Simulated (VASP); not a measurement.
# Ca11Mg5S16 (P1) in VASP: relaxation of volume and atoms at fixed shape with PBEsol

Aim: the relaxation of volume and atoms at fixed shape of Ca11Mg5S16 with PBEsol.

All numbers are computed with VASP 6.6.1; they aren't measurements. Logs are shortened: lines on timing, memory, paths and dates and some standing lists are left out, and cuts for length are marked.

**1. The cell of the first run**

The typed cell holds 64 atoms: a = 10.987 Å, b = 10.987 Å, c = 10.987 Å, α = 90.00°, β = 90.00°, γ = 90.00°.

**2. Relaxation of volume and atoms at fixed shape, PBEsol**

Contents of INCAR:

```
SYSTEM = Ca11Mg5S16
ALGO     = Normal         ! electronic algorithm
EDIFF    = 1E-6           ! SCF threshold, eV
EDIFFG   = -0.03          ! ionic threshold
ENCUT    = 600            ! plane-wave cutoff, eV
GGA      = PS             ! functional
IBRION   = 2              ! ionic algorithm
ISIF     = 8              ! what is computed and relaxed
ISMEAR   = -1             ! smearing method
LASPH    = .TRUE.         ! aspherical terms in the spheres
LCHARG   = .FALSE.        ! write CHGCAR
LREAL    = Auto         
LUSENCCL = .FALSE.      
LWAVE    = .FALSE.        ! write WAVECAR
NELM     = 100            ! most SCF steps
NSW      = 100            ! ionic steps
PREC     = Accurate       ! precision mode
SIGMA    = 0.05           ! smearing width, eV
```

Contents of KPOINTS:

```
Automatic mesh
0
Gamma
  1 1 1
  0.5 0.5 0.5
```

Contents of POSCAR:

```
Ca11Mg5S16
1.0
   10.9866700000      0.0000000000      0.0000000000
    0.0000000000     10.9866700000      0.0000000000
    0.0000000000      0.0000000000     10.9866700000
S Mg Ca
32 10 22
Direct
    0.2518220000      0.0028950000      0.0019860000
    0.2476760000      0.0000670000      0.5022100000
    0.2475240000      0.4999720000      0.0016420000
    0.2522870000      0.4980850000      0.4962830000
    0.7507560000      0.0037900000      0.0014980000
    0.7525950000      0.0007280000      0.5018140000
    0.7491980000      0.5008050000      0.0008830000
    0.7479150000      0.4994660000      0.5009630000
    0.0015820000      0.2472940000      0.9996740000
    0.0005120000      0.2497360000      0.4996720000
    0.0025280000      0.7482840000      0.9995550000
    0.9999200000      0.7504100000      0.4971720000
    0.4994820000      0.2484210000      0.0030440000
    0.4989660000      0.2474830000      0.4999000000
    0.4999000000      0.7495760000      0.9963920000
    0.4960240000      0.7531020000      0.5035510000
    0.9979810000      0.0029230000      0.2481610000
    0.9989840000      0.0007380000      0.7506190000
    0.9997930000      0.5005040000      0.2516760000
    0.0013180000      0.5001830000      0.7510360000
    0.5005150000      0.9963850000      0.2505400000
    0.5036680000      0.0017080000      0.7505100000
    0.5017090000      0.5001200000      0.2515880000
    0.4970540000      0.5006080000      0.7500100000
    0.2504570000      0.2548970000      0.2519740000
    0.2501660000      0.2464070000      0.7508700000
    0.2532660000      0.7481050000      0.2536960000
    0.2509260000      0.7481500000      0.7514770000
    0.7528990000      0.2490600000      0.2508610000
    0.7512360000      0.2469310000      0.7492900000
    0.7464030000      0.7482080000      0.2521950000
    0.7484370000      0.7489330000      0.7494440000
    0.9981210000      0.9981660000      0.0018340000
    0.9980090000      0.9992540000      0.4984260000
    0.5019960000      0.0009890000      0.5015470000
    0.2519200000      0.2486920000      0.9964720000
    0.2508920000      0.7519860000      0.0016660000
    0.2505660000      0.7500900000      0.5022160000
    0.7502290000      0.2500200000      0.5025350000
    0.2479890000      0.0021460000      0.7475300000
    0.4984790000      0.2461550000      0.2511920000
    0.5010050000      0.7511780000      0.7512270000
    0.9962560000      0.5008740000      0.0016430000
    0.0022840000      0.4979650000      0.4992000000
    0.4991950000      0.9989890000      0.9975230000
    0.4988160000      0.5031770000      0.0000690000
    0.4991260000      0.5004870000      0.4997560000
    0.2490870000      0.2502040000      0.5029950000
    0.7533330000      0.2528730000      0.0002580000
    0.7500160000      0.7505420000      0.9989130000
    0.7490330000      0.7499410000      0.4992300000
    0.2520090000      0.9986270000      0.2489420000
    0.2483610000      0.4976070000      0.2525240000
    0.2497020000      0.4973660000      0.7522530000
    0.7487450000      0.0013150000      0.2477920000
    0.7525260000      0.0001480000      0.7458420000
    0.7497560000      0.4972770000      0.2498640000
    0.7516500000      0.4972680000      0.7491340000
    0.9975320000      0.2485340000      0.2527470000
    0.9973620000      0.2495330000      0.7516280000
    0.0028370000      0.7475940000      0.2487380000
    0.9974640000      0.7508090000      0.7501410000
    0.4972910000      0.2495610000      0.7507190000
    0.4997830000      0.7488650000      0.2519850000
```

Potentials or basis: VASP PAW PBE potentials, release 64 (S, Mg, Ca_sv).

Started as:

```sh
$ cat potpaw_PBE.64/S/POTCAR potpaw_PBE.64/Mg/POTCAR potpaw_PBE.64/Ca_sv/POTCAR > POTCAR
$ mpirun -np 1 vasp_std > vasp.out
```

OUTCAR:

```text
SYSTEM = Ca11Mg5S16
   EDIFF = 1E-6
   EDIFFG = -0.03
   ENCUT = 600
   GGA = PS
   IBRION = 2
   ISIF = 8
   ISMEAR = -1
   LASPH = .TRUE.
   LREAL = Auto
   NELM = 100
   NSW = 100
   PREC = Accurate

 ion  position               nearest neighbor table
   1  0.252  0.003  0.002-  36 2.70  52 2.71  45 2.72  37 2.76  33 2.79  40 2.80
   2  0.248  0.000  0.502-  40 2.70  34 2.74  38 2.75  48 2.75  52 2.78  35 2.79
   3  0.248  0.500  0.002-  54 2.74  53 2.76  43 2.76  46 2.76  36 2.76  37 2.77
   4  0.252  0.498  0.496-  53 2.68  47 2.71  48 2.72  44 2.75  38 2.77  54 2.81
   5  0.751  0.004  0.001-  55 2.71  33 2.72  49 2.74  45 2.76  50 2.78  56 2.81
   6  0.753  0.001  0.502-  56 2.68  34 2.70  39 2.74  35 2.75  51 2.76  55 2.79
[... 56 lines left out ...]
  63  0.497  0.250  0.751-  26 2.72  22 2.72  14 2.76  24 2.76  13 2.77  30 2.79
  64  0.500  0.749  0.252-  27 2.71  31 2.71  21 2.72  23 2.73  16 2.76  15 2.81

  LATTYP: Found a simple cubic cell.
 ALAT       =    10.9866700000

  Lattice vectors:

 A1 = (  10.9866700000,   0.0000000000,   0.0000000000)
 A2 = (   0.0000000000,  10.9866700000,   0.0000000000)
 A3 = (   0.0000000000,   0.0000000000,  10.9866700000)

Analysis of symmetry for initial positions (statically):
=====================================================================
 Subroutine PRICEL returns:
 Original cell was already a primitive cell.

 Routine SETGRP: Setting up the symmetry group for a
 simple cubic supercell.

 Subroutine GETGRP returns: Found  1 space group operations
 (whereof  1 operations were pure point group operations)
 out of a pool of 48 trial point group operations.

The static configuration has the point symmetry C_1 .

Analysis of symmetry for dynamics (positions and initial velocities):
=====================================================================
 Subroutine PRICEL returns:
 Original cell was already a primitive cell.

 Routine SETGRP: Setting up the symmetry group for a
 simple cubic supercell.

 Subroutine GETGRP returns: Found  1 space group operations
 (whereof  1 operations were pure point group operations)
 out of a pool of 48 trial point group operations.

The dynamic configuration has the point symmetry C_1 .

 Subroutine INISYM returns: Found  1 space group operations
 (whereof  1 operations are pure point group operations),
 and found     1 'primitive' translations

----------------------------------------------------------------------------------------

                                     Primitive cell

  volume of cell :    1326.1671

  direct lattice vectors                    reciprocal lattice vectors
    10.986670000  0.000000000  0.000000000     0.091019390  0.000000000  0.000000000
     0.000000000 10.986670000  0.000000000     0.000000000  0.091019390  0.000000000
     0.000000000  0.000000000 10.986670000     0.000000000  0.000000000  0.091019390

  length of vectors
    10.986670000 10.986670000 10.986670000     0.091019390  0.091019390  0.091019390

  position of ions in fractional coordinates (direct lattice)
     0.251822000  0.002895000  0.001986000
     0.247676000  0.000067000  0.502210000
     0.247524000  0.499972000  0.001642000
     0.252287000  0.498085000  0.496283000
     0.750756000  0.003790000  0.001498000
     0.752595000  0.000728000  0.501814000
[... 56 lines left out ...]
     0.497291000  0.249561000  0.750719000
     0.499783000  0.748865000  0.251985000

  ion indices of the primitive-cell ions
   primitive index   ion index
[... 90 lines left out ...]

 Following reciprocal coordinates:
            Coordinates               Weight
  0.500000  0.500000  0.500000      1.000000
   k-points           NKPTS =      1   k-points in BZ     NKDIM =      1   number of bands    NBANDS=    259
   number of dos      NEDOS =    301   number of ions     NIONS =     64
   total plane-waves  NPLWV = 729000
   dimension x,y,z NGX =    90 NGY =   90 NGZ =   90
   dimension x,y,z NGXF=   180 NGYF=  180 NGZF=  180
   ions per type =              32  10  22
   NGX,Y,Z   is equivalent  to a cutoff of  13.62, 13.62, 13.62 a.u.
   NGXF,Y,Z  is equivalent  to a cutoff of  27.24, 27.24, 27.24 a.u.
 SYSTEM =  Ca11Mg5S16
   PREC   = accura    normal or accurate (medium, high low for compatibility)
   ISTART =      0    job   : 0-new  1-cont  2-samecut
   ICHARG =      2    charge: 1-file 2-atom 10-const
   ISPIN  =      1    spin polarized calculation?
   LNONCOLLINEAR =      F non collinear calculations
   LSORBIT =      F    spin-orbit coupling
   LASPH  =      T    aspherical Exc in radial PAW
   ENCUT  =  600.0 eV  44.10 Ry    6.64 a.u.  21.94 21.94 21.94*2*pi/ulx,y,z
   NELM   =    100;   NELMIN=  2; NELMDL= -5     # of ELM steps
   EDIFF  = 0.1E-05   stopping-criterion for ELM
   LREAL  =      T    real-space projection
   EDIFFG = -.3E-01   stopping-criterion for IOM
   NSW    =    100    number of steps for IOM
   IBRION =      2    ionic relax: 0-MD 1-quasi-New 2-CG
   NFREE  =      1    steps in history (QN), initial steepest desc. (CG)
   ISIF   =      8    stress and relaxation
   ISYM   =      2    0-nonsym 1-usesym 2-fastsym
   POTIM  = 0.5000    time-step for ionic-motion
   TEBEG  =    0.0;   TEEND  =   0.0 temperature during run
   PSTRESS=    0.0 pullay stress
   NELECT =     432.0000    total number of electrons
   NUPDOWN=      -1.0000    fix difference up-down
   EMIN   =  10.00;   EMAX   =-10.00  energy-range for DOS
   EFERMI =   0.00;   METHOD = LEGACY
   ISMEAR =    -1;   SIGMA  =   0.05  broadening in eV -4-tet -1-fermi 0-gaus
   EFERMI_NEDOS =   21; number of points for ismear=-14 and -15
   IALGO  =     38    algorithm
   IMIX   =      4    mixing-type and parameters
     AMIX     =   0.40;   BMIX     =  1.00
     AMIX_MAG =   1.60;   BMIX_MAG =  1.00
  volume/ion in A,a.u.               =      20.72       139.83
  Fermi-wavevector in a.u.,A,eV,Ry     =   1.126428  2.128640 17.263609  1.268839
  Thomas-Fermi vector in A             =   2.263109
   LORBIT       =      0    0 simple, 1 ext, 2 COOP (PROOUT), +10 PAW based schemes
   GGA     = PS    functional components
   LHFCALC =     F    Hartree Fock is set to
   AEXX    =    0.0000 exact exchange contribution
   IVDW    =     0    specifies the selected vdW correction
   LEPSILON=     F    determine dielectric tensor
   LRPA    =     F    only Hartree local field effects (RPA)
 conjugate gradient relaxation of ions
 non-spin polarized calculation
  energy-cutoff  :      600.00
  volume of cell :     1326.17
 maximum number of plane-waves:     44216
 NGX is ok and might be reduce to    90

--------------------------------------- Ionic step        1  -------------------------------------------

 number of electron     432.0000004 magnetization

 Free energy of the ion-electron system (eV)
  ---------------------------------------------------
  ext. energy  EPLUGINS =         0.00000000
  ---------------------------------------------------
  free energy    TOTEN  =      -327.94278639 eV

  energy without entropy =     -327.94278639  energy(sigma->0) =     -327.94278639

------------------------ aborting loop because EDIFF is reached ----------------------------------------

  FORCE on cell =-STRESS in cart. coord.  units (eV):
  Direction    XX          YY          ZZ          XY          YZ          ZX
  --------------------------------------------------------------------------------------
  -------------------------------------------------------------------------------------
  Total        5.9707348      5.8523718      5.8365747     -0.1388622     -0.2661004      0.0839673
  in kB        7.2134018      7.0704044      7.0513195     -0.1677631     -0.3214829      0.1014431
  external PRESSURE =       7.1117086 kB  Pullay stress =       0.0000000 kB
[... 275 lines left out ...]
  FREE ENERGIE OF THE ION-ELECTRON SYSTEM (eV)
  ---------------------------------------------------
  free  energy   TOTEN  =      -329.0412830878 eV

  energy  without entropy=     -329.0412830877  energy(sigma->0) =     -329.04128309

[... ionic steps 4 to 7 ...]

--------------------------------------- Ionic step        8  -------------------------------------------

 number of electron     432.0000024 magnetization

------------------------ aborting loop because EDIFF is reached ----------------------------------------
[... 191 lines left out ...]
--------------------------------------- Ionic step       10  -------------------------------------------

 number of electron     432.0000023 magnetization

 Free energy of the ion-electron system (eV)
  ---------------------------------------------------
  ext. energy  EPLUGINS =         0.00000000
  ---------------------------------------------------
  free energy    TOTEN  =      -329.39098412 eV

  energy without entropy =     -329.39098412  energy(sigma->0) =     -329.39098412

 E-fermi :   4.0110     XC(G=0):  -9.7096

 val. band max:        2.7374410374   @ k =   0.5000   0.5000   0.5000
 cond. band min:       6.5106720743   @ k =   0.5000   0.5000   0.5000
 fundamental gap:      3.7732310369
 Fermi energy:         4.0109940966

 k-point     1 :       0.5000    0.5000    0.5000
  band No.  band energies     occupation
      1     -36.0413      2.00000
      2     -35.8839      2.00000
      3     -35.8777      2.00000
      4     -35.8557      2.00000
      5     -35.7928      2.00000
      6     -35.7890      2.00000
[... 220 lines left out ...]
    227       6.8857      0.00000
    228       6.9485      0.00000
 [bands above 228 left out]

------------------------ aborting loop because EDIFF is reached ----------------------------------------

  FORCE on cell =-STRESS in cart. coord.  units (eV):
  Direction    XX          YY          ZZ          XY          YZ          ZX
  --------------------------------------------------------------------------------------
  -------------------------------------------------------------------------------------
  Total       -0.1982354      0.2241183      1.8622121      0.1047709      0.0971058      0.0350011
  in kB       -0.2384150      0.2695440      2.2396570      0.1260066      0.1167879      0.0420953
  external PRESSURE =       0.7569287 kB  Pullay stress =       0.0000000 kB
[... 79 lines left out ...]
  FREE ENERGIE OF THE ION-ELECTRON SYSTEM (eV)
  ---------------------------------------------------
  free  energy   TOTEN  =      -329.3909841213 eV

  energy  without entropy=     -329.3909841213  energy(sigma->0) =     -329.39098412

 reached required accuracy - stopping structural energy minimisation
```

It took 8.9 min on 1 × NVIDIA H100 80GB with 1 thread of Intel Xeon 8481C, shared host; peak memory 1.9 GiB.

Results:

```
Free energy                           : -329.3910 eV
Relaxed volume                        : 20.82 Å³/atom
Relaxed cell                          : a = 11.003 Å, b = 11.003 Å, c = 11.003 Å, α = 90.00°, β = 90.00°, γ = 90.00°
Space group after relaxing (to 0.1 Å) : P1 (No. 1)
Energy gained by relaxing             : 22.6 meV/atom
Ionic steps                           : 10
Pressure after relaxing               : 0.1 GPa
Largest force after relaxing          : 0.029 eV/Å
Band gap on the k mesh                : 3.77 eV
```

Forces on the atoms (eV/Å):
```
S   -0.004  0.008 -0.005
S    0.024 -0.008  0.006
S    0.009  0.002 -0.006
S   -0.001  0.004 -0.008
S   -0.008 -0.010  0.012
S   -0.012  0.009  0.017
S   -0.001  0.001  0.000
S    0.003 -0.005  0.004
S    0.009 -0.011 -0.006
S   -0.003  0.004  0.001
S   -0.009  0.010  0.003
S    0.013 -0.005  0.000
S   -0.014  0.004  0.003
S    0.006 -0.010 -0.012
S    0.004 -0.017 -0.010
S   -0.012  0.006  0.009
S   -0.002  0.004  0.011
S    0.012  0.008  0.002
S    0.002  0.009  0.003
S    0.000 -0.002  0.000
S   -0.003  0.015 -0.002
S   -0.012 -0.008 -0.002
S   -0.003 -0.005 -0.005
S    0.006  0.009  0.004
S    0.009  0.008 -0.007
S    0.006 -0.009  0.006
S   -0.003  0.003 -0.008
S    0.001  0.006 -0.012
S   -0.007  0.003  0.007
S    0.008  0.004 -0.010
S    0.008  0.003  0.001
S   -0.005 -0.005  0.008
Mg   0.004 -0.005 -0.019
Mg   0.012  0.000  0.019
Mg  -0.026 -0.012 -0.005
Mg  -0.003 -0.011 -0.004
Mg  -0.001 -0.006  0.007
Mg  -0.002  0.003 -0.005
Mg  -0.003 -0.027 -0.006
Mg   0.006  0.012  0.001
Mg   0.000  0.001 -0.002
Mg   0.004  0.004 -0.004
Ca  -0.008  0.001  0.000
Ca  -0.002 -0.002 -0.004
Ca   0.012 -0.002  0.013
Ca   0.013 -0.003 -0.006
Ca  -0.002  0.002  0.002
Ca  -0.004  0.024 -0.002
Ca  -0.001  0.006 -0.001
Ca  -0.003 -0.020  0.002
Ca   0.007  0.003  0.009
Ca  -0.006 -0.006 -0.001
Ca   0.000  0.003  0.000
Ca   0.007 -0.011 -0.004
Ca   0.007  0.001  0.008
Ca  -0.002 -0.001 -0.005
Ca   0.005 -0.002 -0.004
Ca   0.003  0.010  0.005
Ca  -0.003 -0.007 -0.001
Ca  -0.002  0.011 -0.003
Ca  -0.003  0.001  0.003
Ca  -0.020 -0.004  0.008
Ca  -0.002  0.015  0.004
Ca  -0.008 -0.001 -0.011
```

The path:
| step | energy change (eV) | largest force (eV/Å) | pressure (GPa) | volume (Å³) |
| --- | --- | --- | --- | --- |
| 1 | 0.0000 | 1.2194 | 0.71 | 1326.17 |
| 2 | -0.7825 | 0.7775 | -0.38 | 1343.90 |
| 3 | -1.0985 | 0.3179 | -1.39 | 1363.40 |
| 4 | -1.3636 | 0.2510 | 0.29 | 1327.08 |
| 5 | -1.3636 | 0.2510 | 0.30 | 1327.11 |
| 6 | -1.4148 | 0.1653 | 0.16 | 1329.80 |
| 7 | -1.4361 | 0.0956 | 0.02 | 1332.98 |
| 8 | -1.4437 | 0.0561 | -0.03 | 1334.10 |
| 9 | -1.4465 | 0.0467 | -0.08 | 1335.28 |
| 10 | -1.4482 | 0.0288 | 0.08 | 1332.17 |

Caveat: the k points lie up to 0.57 Å⁻¹ apart in the final cell; the PAW data sets were made with another functional, which shifts forces and pressure a little; a shifted mesh leaves out Γ, where band edges can lie.
